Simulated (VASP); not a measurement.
## Si16HC16 (a cell with a defect): single point with PBE

The system is Si16HC16 (a cell with a defect).

```
Si C H
1.0
    -4.37971    4.37971   -4.37971
     4.37971    4.37971    4.37971
     4.37971   -4.37971   -4.37971
Si C H
16 16 1
Cartesian
  3.2765 -3.3006 -3.2709
  3.2775 -1.0958 -1.1078
  3.3029 1.1397 1.0448
  3.2726 3.2889 3.2755
  1.0760 -1.0887 -3.2693
  1.0808 1.1016 -1.1004
  1.1029 3.2848 1.1087
  5.4702 1.0992 -1.1110
  -1.1135 1.0867 -3.3032
  -1.0564 3.2377 -0.9245
  3.2707 1.1062 -3.2694
  3.2729 3.2892 -1.1044
  -3.3362 3.2586 -3.3345
  1.0954 1.0875 -5.4581
  1.0957 3.2953 -3.3031
  1.0829 5.4711 -1.1111
  -0.0194 0.0088 -0.0107
  4.3949 -2.2129 -2.1937
  4.3773 0.0085 -0.0223
  4.3614 2.1910 2.1873
  2.1641 -2.2013 -4.3479
  2.1751 0.0070 -2.1909
  2.1731 2.2019 -0.0109
  2.1884 4.3853 2.1849
  0.0027 -0.0045 -4.3921
  -0.0342 2.2162 -2.1922
  0.0031 4.3968 0.0314
  4.3707 2.2002 -2.1924
  -2.2060 2.1842 -4.4021
  -2.1224 4.3048 -2.2629
  2.1871 2.1796 -4.3920
  2.1764 4.3733 -2.1948
  -1.2935 3.4852 -2.5672
```

```
Program             : VASP 6.6.1
Task                : single point
Functional          : PBE
Potentials or basis : VASP PAW PBE potentials, release 64 (Si, C, H)
Cutoff              : 520 eV
k mesh              : 1 × 1 × 1, shifted
Occupations         : fermi-dirac, width 0.01 eV
Spin                : no spin polarisation
```

| Quantity | Value |
| --- | --- |
| Largest force | 1.337 eV/Å |

Forces on the atoms (eV/Å):
```
Si   0.008 -0.023 -0.009
Si   0.032 -0.021  0.011
Si   0.066  0.086 -0.075
Si   0.008  0.003 -0.003
Si   0.037 -0.003 -0.001
Si   0.047 -0.056 -0.039
Si   0.017  0.004 -0.007
Si   0.012 -0.025  0.010
Si   0.069  0.044  0.086
Si   0.233 -0.241 -0.066
Si   0.013 -0.046 -0.001
Si   0.008  0.003  0.000
Si  -0.091 -0.063 -0.073
Si  -0.008 -0.001  0.063
Si  -0.053 -0.065  0.087
Si   0.018 -0.019  0.013
C    0.007 -0.029  0.017
C    0.045 -0.047 -0.014
C    0.009 -0.024  0.029
C    0.020  0.005  0.010
C    0.030  0.011 -0.015
C    0.068 -0.069  0.007
C    0.038 -0.009  0.014
C    0.005  0.002 -0.009
C    0.017 -0.018 -0.008
C    0.229 -0.226  0.191
C   -0.002 -0.019 -0.011
C   -0.008 -0.008  0.005
C    0.023 -0.009  0.024
C    0.039 -0.046 -0.130
C    0.007 -0.017  0.002
C    0.006 -0.008 -0.002
H   -0.949  0.936 -0.105
```

Levels at points of the mesh, in eV from the Fermi level:
```csv
k point,band 62,band 63,band 64,band 65,band 66,band 67
"(0.25, 0.25, 0.25)",-0.30,-0.29,-0.29,3.13,3.64,3.85
```

It took 2 min on 1 thread of Intel Xeon 8481C (shared host), peak memory 0.4 GiB.

Caveat: the k points lie up to 1.01 Å⁻¹ apart, too coarse for converged energies, forces and pressures; the cell carries a net charge on a neutralising background, which shifts energy and pressure; the cell is charged against a uniform background, so pressure and absolute levels hang on convention.
